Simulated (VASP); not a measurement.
# Fe (P6/mmm) in VASP: further runs

The runs below take Fe through single point, with PBE.

Everything below comes from runs of VASP 6.6.1. Logs are shortened: lines on timing, memory, paths and dates and some standing lists are left out, and cuts for length are marked.

## Step 1: The cell of the first run

The structure is hexagonal, space group P6/mmm (No. 191). Conventional cell: a = 4.341 Å, b = 4.341 Å, c = 2.470 Å, α = 90.00°, β = 90.00°, γ = 120.00°. Within 3.3 Å of Fe (site symmetry 6/mmm) lie 14 Fe at 2.47 to 2.79 Å. Fe (site symmetry -6m2) has 11 Fe at 2.47 to 2.79 Å within 3.3 Å.

This isn't the form of Fe at room conditions, which is bcc.

## Step 2: Single point, PBE, collinear spin, ferromagnetic start (13.44 Å³/atom)

File INCAR:

```
PREC = Accurate
ENCUT = 520
EDIFF = 1E-6
ISMEAR = -1
SIGMA = 0.05
LREAL = F
LASPH = T
NELM = 150
ALGO = Normal
ISIF = 2
LWAVE = F
LCHARG = F
ISPIN = 2
MAGMOM = 2.589 2.429 2.429
LORBIT = 11
LMAXMIX = 4
GGA = PE
NBANDS = 23
```

File KPOINTS:

```
regular mesh
0
Gamma
  10 10 15
```

File POSCAR:

```
Fe
1.0
    4.3411223361      0.0000000000      0.0000000000
   -2.1705611680      3.7595222240      0.0000000000
    0.0000000000      0.0000000000      2.4702146430
Fe
3
Direct
    0.0000000000      0.0000000000      0.0000000000
    0.3333333333      0.6666666667      0.5000000000
    0.6666666667      0.3333333333      0.5000000000
```

Potentials or basis: VASP PAW PBE potentials, release 64 (Fe).

On the command line:

```bash
$ cat potpaw_PBE.64/Fe/POTCAR > POTCAR
$ mpirun -np 1 vasp_std > vasp.out
```

OUTCAR:

```text
PREC = Accurate
   ENCUT = 520
   EDIFF = 1E-6
   ISMEAR = -1
   LREAL = F
   LASPH = T
   NELM = 150
   ISIF = 2
   ISPIN = 2
   LORBIT = 11
   GGA = PE

 ion  position               nearest neighbor table
   1  0.000  0.000  0.000-   2 2.79   3 2.79   2 2.79   3 2.79   2 2.79   2 2.79   3 2.79   3 2.79
                             3 2.79   3 2.79   2 2.79   2 2.79
   2  0.333  0.667  0.500-   3 2.51   3 2.51   3 2.51   1 2.79   1 2.79   1 2.79   1 2.79   1 2.79
                             1 2.79
   3  0.667  0.333  0.500-   2 2.51   2 2.51   2 2.51   1 2.79   1 2.79   1 2.79   1 2.79   1 2.79
                             1 2.79

  LATTYP: Found a hexagonal cell.
 ALAT       =     4.3411223361
 C/A-ratio  =     0.5690267290

  Lattice vectors:

 A1 = (   4.3411223361,   0.0000000000,   0.0000000000)
 A2 = (  -2.1705611680,   3.7595222240,   0.0000000000)
 A3 = (   0.0000000000,   0.0000000000,   2.4702146430)

Analysis of symmetry for initial positions (statically):
=====================================================================
 Subroutine PRICEL returns:
 Original cell was already a primitive cell.

 Routine SETGRP: Setting up the symmetry group for a
 hexagonal supercell.

 Subroutine GETGRP returns: Found 24 space group operations
 (whereof 24 operations were pure point group operations)
 out of a pool of 24 trial point group operations.

The static configuration has the point symmetry D_6h.

Analysis of symmetry for dynamics (positions and initial velocities):
=====================================================================
 Subroutine PRICEL returns:
 Original cell was already a primitive cell.

 Routine SETGRP: Setting up the symmetry group for a
 hexagonal supercell.

 Subroutine GETGRP returns: Found 24 space group operations
 (whereof 24 operations were pure point group operations)
 out of a pool of 24 trial point group operations.

The dynamic configuration has the point symmetry D_6h.

Analysis of structural, dynamic, and magnetic symmetry:
=====================================================================
 Subroutine PRICEL returns:
 Original cell was already a primitive cell.

 Routine SETGRP: Setting up the symmetry group for a
 hexagonal supercell.

 Subroutine GETGRP returns: Found 24 space group operations
 (whereof 24 operations were pure point group operations)
 out of a pool of 24 trial point group operations.

The overall configuration has the point symmetry D_6h.

 Subroutine INISYM returns: Found 24 space group operations
 (whereof 24 operations are pure point group operations),
 and found     1 'primitive' translations

----------------------------------------------------------------------------------------

                                     Primitive cell

  volume of cell :      40.3153

  direct lattice vectors                    reciprocal lattice vectors
     4.341122336  0.000000000  0.000000000     0.230355176  0.132995623  0.000000000
    -2.170561168  3.759522224  0.000000000     0.000000000  0.265991246  0.000000000
     0.000000000  0.000000000  2.470214643     0.000000000  0.000000000  0.404823120

  length of vectors
     4.341122336  4.341122336  2.470214643     0.265991246  0.265991246  0.404823120

  position of ions in fractional coordinates (direct lattice)
     0.000000000  0.000000000  0.000000000
     0.333333333  0.666666667  0.500000000
     0.666666667  0.333333333  0.500000000

  ion indices of the primitive-cell ions
   primitive index   ion index
                 1           1
                 2           2
                 3           3

----------------------------------------------------------------------------------------

 KPOINTS: regular mesh

Automatic generation of k-mesh.
 Grid dimensions read from file:
 generate k-points for:   10   10   15

 Generating k-lattice:

  Cartesian coordinates                     Fractional coordinates (reciprocal lattice)
     0.023035518  0.013299562  0.000000000     0.100000000  0.000000000  0.000000000
     0.000000000  0.026599125  0.000000000     0.000000000  0.100000000  0.000000000
     0.000000000  0.000000000  0.026988208     0.000000000  0.000000000  0.066666667

  Length of vectors
     0.026599125  0.026599125  0.026988208

  Shift w.r.t. Gamma in fractional coordinates (k-lattice)
     0.000000000  0.000000000  0.000000000

 Subroutine IBZKPT returns following result:
 ===========================================

 Found    112 irreducible k-points:

 Following reciprocal coordinates:
            Coordinates               Weight
  0.000000  0.000000  0.000000      1.000000
  0.100000  0.000000  0.000000      6.000000
  0.200000  0.000000  0.000000      6.000000
  0.300000  0.000000  0.000000      6.000000
  0.400000  0.000000  0.000000      6.000000
  0.500000 -0.000000  0.000000      3.000000
[... 16 lines left out ...]
  0.300000  0.100000  0.066667     24.000000
  0.400000  0.100000  0.066667     24.000000
 [... further k-points ...]
   k-points           NKPTS =    112   k-points in BZ     NKDIM =    112   number of bands    NBANDS=     23
   number of dos      NEDOS =    301   number of ions     NIONS =      3
   total plane-waves  NPLWV =  18432
   dimension x,y,z NGX =    32 NGY =   32 NGZ =   18
   dimension x,y,z NGXF=    64 NGYF=   64 NGZF=   36
   ions per type =               3
   NGX,Y,Z   is equivalent  to a cutoff of  12.25, 12.25, 12.11 a.u.
   NGXF,Y,Z  is equivalent  to a cutoff of  24.51, 24.51, 24.23 a.u.
 SYSTEM =  unknown system
   PREC   = accura    normal or accurate (medium, high low for compatibility)
   ISTART =      0    job   : 0-new  1-cont  2-samecut
   ICHARG =      2    charge: 1-file 2-atom 10-const
   ISPIN  =      2    spin polarized calculation?
   LNONCOLLINEAR =      F non collinear calculations
   LSORBIT =      F    spin-orbit coupling
   LASPH  =      T    aspherical Exc in radial PAW
   ENCUT  =  520.0 eV  38.22 Ry    6.18 a.u.   8.07  8.07  4.59*2*pi/ulx,y,z
   NELM   =    150;   NELMIN=  2; NELMDL= -5     # of ELM steps
   EDIFF  = 0.1E-05   stopping-criterion for ELM
   LREAL  =      F    real-space projection
   EDIFFG = 0.1E-04   stopping-criterion for IOM
   NSW    =      0    number of steps for IOM
   IBRION =     -1    ionic relax: 0-MD 1-quasi-New 2-CG
   NFREE  =      0    steps in history (QN), initial steepest desc. (CG)
   ISIF   =      2    stress and relaxation
   ISYM   =      2    0-nonsym 1-usesym 2-fastsym
   POTIM  = 0.5000    time-step for ionic-motion
   TEBEG  =    0.0;   TEEND  =   0.0 temperature during run
   PSTRESS=    0.0 pullay stress
   NELECT =      24.0000    total number of electrons
   NUPDOWN=      -1.0000    fix difference up-down
   EMIN   =  10.00;   EMAX   =-10.00  energy-range for DOS
   EFERMI =   0.00;   METHOD = LEGACY
   ISMEAR =    -1;   SIGMA  =   0.05  broadening in eV -4-tet -1-fermi 0-gaus
   EFERMI_NEDOS =   21; number of points for ismear=-14 and -15
   IALGO  =     38    algorithm
   IMIX   =      4    mixing-type and parameters
     AMIX     =   0.40;   BMIX     =  1.00
     AMIX_MAG =   1.60;   BMIX_MAG =  1.00
  volume/ion in A,a.u.               =      13.44        90.69
  Fermi-wavevector in a.u.,A,eV,Ry     =   1.377174  2.602481 25.804918  1.896608
  Thomas-Fermi vector in A             =   2.502351
   LORBIT       =     11    0 simple, 1 ext, 2 COOP (PROOUT), +10 PAW based schemes
   GGA     = PE    functional components
   LHFCALC =     F    Hartree Fock is set to
   AEXX    =    0.0000 exact exchange contribution
   IVDW    =     0    specifies the selected vdW correction
   LEPSILON=     F    determine dielectric tensor
   LRPA    =     F    only Hartree local field effects (RPA)
 spin polarized calculation
  energy-cutoff  :      520.00
  volume of cell :       40.32
 maximum number of plane-waves:      1098
   NGX = 17   NGY = 17   NGZ =  9

 number of electron      23.9999983 magnetization       8.1300376

 Free energy of the ion-electron system (eV)
  ---------------------------------------------------
  ext. energy  EPLUGINS =         0.00000000
  ---------------------------------------------------
  free energy    TOTEN  =       -23.94499829 eV

  energy without entropy =      -23.92141116  energy(sigma->0) =      -23.93320473

 E-fermi :   4.6549     XC(G=0): -12.1707

 val. band max:        4.6525497731   @ k =   0.3000   0.2000   0.4000
 cond. band min:       4.6564019654   @ k =   0.4000   0.2000   0.2667
 fundamental gap:      0.0038521923
 Fermi energy:         4.6548870855

 spin component 1

 k-point     1 :       0.0000    0.0000    0.0000
  band No.  band energies     occupation
      1      -3.2647      1.00000
      2       0.5197      1.00000
      3       1.4389      1.00000
      4       1.4389      1.00000
      5       1.4705      1.00000
      6       1.5662      1.00000
[... 15 lines left out ...]
     22      11.4875      0.00000
     23      21.0719      0.00000
[... 575 lines left out ...]
      1      -1.0123      1.00000
      2      -0.2736      1.00000
      3       0.1148      1.00000
      4       1.3039      1.00000
      5       1.4065      1.00000
      6       1.4989      1.00000
[... 15 lines left out ...]
     22      18.4762      0.00000
     23      20.2257      0.00000

 [... further k-points ...]

 spin component 2

 k-point     1 :       0.0000    0.0000    0.0000
  band No.  band energies     occupation
      1      -3.0355      1.00000
      2       2.2479      1.00000
      3       3.2324      1.00000
      4       3.2324      1.00000
      5       3.2511      1.00000
      6       3.2511      1.00000
[... 15 lines left out ...]
     22      12.6242      0.00000
     23      21.6145      0.00000
[... 575 lines left out ...]
      1      -0.6834      1.00000
      2       0.2175      1.00000
      3       1.5512      1.00000
      4       3.3294      1.00000
      5       3.5103      1.00000
      6       3.6592      1.00000
[... 15 lines left out ...]
     22      19.1800      0.00000
     23      20.6795      0.00000

 [... further k-points ...]

------------------------ aborting loop because EDIFF is reached ----------------------------------------

  FORCE on cell =-STRESS in cart. coord.  units (eV):
  Direction    XX          YY          ZZ          XY          YZ          ZX
  --------------------------------------------------------------------------------------
  -------------------------------------------------------------------------------------
  Total       -3.2717918     -3.2717918     -3.1933340     -0.0000000     -0.0000000      0.0000000
  in kB     -130.0250010   -130.0250010   -126.9069932     -0.0000000     -0.0000000      0.0000000
  external PRESSURE =    -128.9856651 kB  Pullay stress =       0.0000000 kB

 VOLUME and BASIS-vectors are now :
 -----------------------------------------------------------------------------
  energy-cutoff  :      520.00
  volume of cell :       40.32
      direct lattice vectors                 reciprocal lattice vectors
     4.341122336  0.000000000  0.000000000     0.230355176  0.132995623  0.000000000
    -2.170561168  3.759522224  0.000000000     0.000000000  0.265991246  0.000000000
     0.000000000  0.000000000  2.470214643     0.000000000  0.000000000  0.404823120

 POSITION                                       TOTAL-FORCE (eV/Angst)
 -----------------------------------------------------------------------------------
      0.00000      0.00000      0.00000         0.000000      0.000000      0.000000
     -0.00000      2.50635      1.23511         0.000000      0.000000      0.000000
      2.17056      1.25317      1.23511         0.000000     -0.000000     -0.000000
 -----------------------------------------------------------------------------------
    total drift:                               -0.000000      0.000000      0.000000

  FREE ENERGIE OF THE ION-ELECTRON SYSTEM (eV)
  ---------------------------------------------------
  free  energy   TOTEN  =       -23.9449982947 eV

  energy  without entropy=      -23.9214111637  energy(sigma->0) =      -23.93320473

 total charge

# of ion       s       p       d       tot
------------------------------------------
    1        0.421   0.414   6.108   6.943
    2        0.444   0.413   6.157   7.013
    3        0.444   0.413   6.157   7.013
--------------------------------------------------
tot          1.309   1.239  18.421  20.970

 magnetization (x)

# of ion       s       p       d       tot
------------------------------------------
    1       -0.010  -0.050   2.796   2.736
    2       -0.009  -0.033   2.762   2.720
    3       -0.009  -0.033   2.762   2.720
--------------------------------------------------
tot         -0.028  -0.116   8.319   8.175
```

It took 69 s on 1 thread of Intel Xeon 6975P-C (Granite Rapids), shared host; peak memory 0.26 GiB.

What came out:

```
Free energy                                           : -23.9450 eV
Pressure                                              : -12.9 GPa
Net moment                                            : 8.13 μB per cell
Site moments                                          : Fe +2.74, +2.72 (each value once) μB
Valence electrons inside the program's atomic spheres : Fe 6.94, 7.01 (each value once)
```

Stress tensor (GPa, compression positive):
```
-13.00   0.00   0.00
  0.00 -13.00   0.00
  0.00   0.00 -12.69
```

Caveat: the cell stands under tension.

## Step 3: Single point, PBE

This run uses another cell than the first one, of 10.42 Å³/atom.

File INCAR:

```
SYSTEM = Fe
ALGO = Normal ; EDIFF = 1E-6
ENCUT = 520 ; GGA = PE
ISIF = 2 ; ISMEAR = -1
LASPH = .TRUE. ; LCHARG = .FALSE.
LREAL = .FALSE. ; LWAVE = .FALSE.
NBANDS = 19 ; NELM = 100
PREC = Accurate ; SIGMA = 0.1
```

File KPOINTS:

```
k-points
0
G
  9 9 13
  0 0 0
```

File POSCAR:

```
Fe
1.0
    3.8588969482      0.0000000000      0.0000000000
   -1.9294484741      3.3419027877      0.0000000000
    0.0000000000      0.0000000000      2.4251153817
Fe
3
Direct
    1.0000000000      0.0000000000      0.0000000000
    0.3333333333      0.6666666667      0.5000000000
    0.6666666667      0.3333333333      0.5000000000
```

Potentials or basis: VASP PAW PBE potentials, release 64 (Fe).

On the command line:

```bash
$ cat potpaw_PBE.64/Fe/POTCAR > POTCAR
$ mpirun -np 1 vasp_std > vasp.out
```

Run time: 27 s. Hardware: 1 thread of Intel Xeon 6975P-C (Granite Rapids), shared host; peak memory 0.16 GiB.

The run converged. Its results:

* Free energy: -24.0421 eV
* Pressure: -0.5 GPa
* Band gap on the k mesh: zero (bands 12 and 13 overlap by 1.40 eV)

Stress tensor (GPa, compression positive):
```
-0.56  0.00  0.00
 0.00 -0.56  0.00
 0.00  0.00 -0.41
```

Levels at points of the mesh, in eV from the Fermi level:
| k point | band 10 | band 11 | band 12 | band 13 | band 14 | band 15 |
| --- | --- | --- | --- | --- | --- | --- |
| (0.00, 0.00, 0.00) | -1.32 | -0.85 | -0.85 | -0.77 | -0.77 | 0.95 |

Caveat: the run has no spin polarisation. Spin polarisation is off, so any magnetic state and its effect on volume and gap are missing.

## Step 4: Single point, PBE (9.17 Å³/atom)

This run uses another cell than the first one, of 9.17 Å³/atom.

File INCAR:

```
SYSTEM = Fe
ALGO = Normal ; EDIFF = 1E-6
ENCUT = 520 ; GGA = PE
ISIF = 2 ; ISMEAR = -1
LASPH = .True. ; LCHARG = .False.
LREAL = .False. ; LWAVE = .False.
NBANDS = 19 ; NELM = 100
PREC = Accurate ; SIGMA = 0.1
```

File KPOINTS:

```
k-points
0
Gamma
  12 12 17
  0 0 0
```

File POSCAR:

```
Fe
1.0
    3.6979190928      0.0000000000      0.0000000000
   -1.8489595464      3.2024918755      0.0000000000
    0.0000000000      0.0000000000      2.3239491991
Fe
3
Direct
    1.0000000000      0.0000000000      0.0000000000
    0.3333333333      0.6666666667      0.5000000000
    0.6666666667      0.3333333333      0.5000000000
```

On the command line:

```bash
$ cat potpaw_PBE.64/Fe/POTCAR > POTCAR
$ mpirun -np 1 vasp_std > vasp.out
```

It took 40 s on 1 thread of Intel Xeon 6975P-C (Granite Rapids), shared host; peak memory 0.19 GiB.

The run converged. Its results:

```
Free energy            : -23.5783 eV
Pressure               : 45.7 GPa
Band gap on the k mesh : zero (bands 12 and 13 overlap by 1.74 eV)
```

Stress tensor (GPa, compression positive):
```
47.17  0.00  0.00
 0.00 47.17  0.00
 0.00  0.00 42.85
```

Levels at points of the mesh, in eV from the Fermi level:
```
           k point  band 10  band 11  band 12  band 13  band 14  band 15
(0.00, 0.00, 0.00)    -1.60    -1.04    -1.04    -0.95    -0.95     1.15
(0.50, 0.00, 0.00)    -0.87    -0.80     0.31     0.56     0.60     0.60
```

Caveat: the cell stands under pressure; the run has no spin polarisation.

## Step 5: Summary

| spin | cell | k mesh | smearing | gap on the mesh (eV) | pressure (GPa) |
| --- | --- | --- | --- | --- | --- |
| collinear, ferromagnetic start | a = 4.341, b = 4.341, c = 2.470 Å, angles 90.0, 90.0, 120.0°, 3 atoms | 10 × 10 × 15 | fermi-dirac 0.05 eV | none | -12.9 |
| off | a = 3.859, b = 3.859, c = 2.425 Å, angles 90.0, 90.0, 120.0°, 3 atoms | 9 × 9 × 13 | fermi-dirac 0.1 eV | none | -0.5 |
| off | a = 3.698, b = 3.698, c = 2.324 Å, angles 90.0, 90.0, 120.0°, 3 atoms | 12 × 12 × 17 | fermi-dirac 0.1 eV | none | 45.7 |

Alike in all rows: task single point; level PBE; potentials or basis VASP PAW PBE potentials, release 64 (Fe); cutoff (eV) 520.

Caveats: the cell stands under tension (at least some runs); the cell stands under pressure (at least some runs).

Total energies depend on the potentials used, so only differences within one code and one set of settings carry meaning.
